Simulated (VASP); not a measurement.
A run of VASP 6.6.1:

File INCAR:

```
ALGO = Normal ; EDIFF = 1E-6
EDIFFG = -0.03 ; ENCUT = 520
GGA = PE ; IBRION = 2
ISIF = 2 ; ISMEAR = 0
KPAR = 2 ; LASPH = T
LCHARG = F ; LREAL = Auto
LWAVE = F ; NELECT = 134.0
NELM = 80 ; NSW = 60
PREC = Accurate ; SIGMA = 0.02
```

KPOINTS

```
Automatic mesh
0
Gamma
  2 2 2
  0.5 0.5 0.5
```

The input POSCAR:

```
TaSi31
1.0
   -5.4700936474     -5.4700936474     -5.4700936474
    5.4700936474      5.4700936474     -5.4700936474
    5.4700936474     -5.4700936474      5.4700936474
Ta Si
1 31
Direct
    0.5000000000      0.7500000000      0.5000000000
    0.5000000000      0.4967615472      0.7516101618
    0.2467615472      0.7500000000      0.7516101618
    0.5000000000      0.2500000000      0.0000000000
    0.2483898382      0.4983898382     -0.0048486145
    0.0000000000      0.7500000000      0.0000000000
    0.5000000000      0.0016101618      0.2467615472
    0.2483898382      0.2451513855      0.2483898382
   -0.0048486145      0.4983898382      0.2483898382
    0.7516101618      0.7500000000      0.2467615472
    0.2467615472      0.0016101618      0.5000000000
    0.0000000000      0.2500000000      0.5000000000
    0.7516101618      0.4967615472      0.5000000000
    0.0048486145      0.0032384528      0.7532384528
    0.7532384528      0.2548486145      0.7532384528
    0.7532384528      0.0032384528      0.0048486145
    0.5000000000      0.7500000000      0.7642574055
    0.5000000000      0.4987079292      0.0009057839
    0.2487079292      0.7500000000      0.0009057839
    0.5000000000      0.2509057839      0.2487079292
    0.2357425945      0.4857425945      0.2357425945
    0.0009057839      0.7500000000      0.2487079292
    0.5000000000      0.0142574055      0.5000000000
    0.2487079292      0.2509057839      0.5000000000
    0.0009057839      0.4987079292      0.5000000000
    0.7642574055      0.7500000000      0.5000000000
    0.2521978547      0.0012920708      0.7512920708
    0.9990942161      0.2490942161      0.7478021453
    0.7512920708      0.5021978547      0.7512920708
   -0.0009057839     -0.0021978547     -0.0009057839
    0.7478021453      0.2490942161     -0.0009057839
    0.7512920708      1.0012920708      0.2521978547
```

Potentials or basis: VASP PAW PBE potentials, release 64 (Ta_pv, Si).

Run with:

```console
$ cat potpaw_PBE.64/Ta_pv/POTCAR potpaw_PBE.64/Si/POTCAR > POTCAR
$ mpirun -np 4 vasp_std > vasp.out
```

Hardware: 4 MPI ranks on Intel(R) Xeon(R) Platinum 8259CL CPU @ 2.50GHz (Skylake/Cascade Lake), on a shared host.

Task: How long does it take, and how much memory?

Result: It took 2.6 min on 4 MPI ranks on Intel(R) Xeon(R) Platinum 8259CL CPU @ 2.50GHz (Skylake/Cascade Lake), on a shared host, peak memory 0.51 GiB a rank. Counts: scf iterations 32, k points 2, ion steps 4.
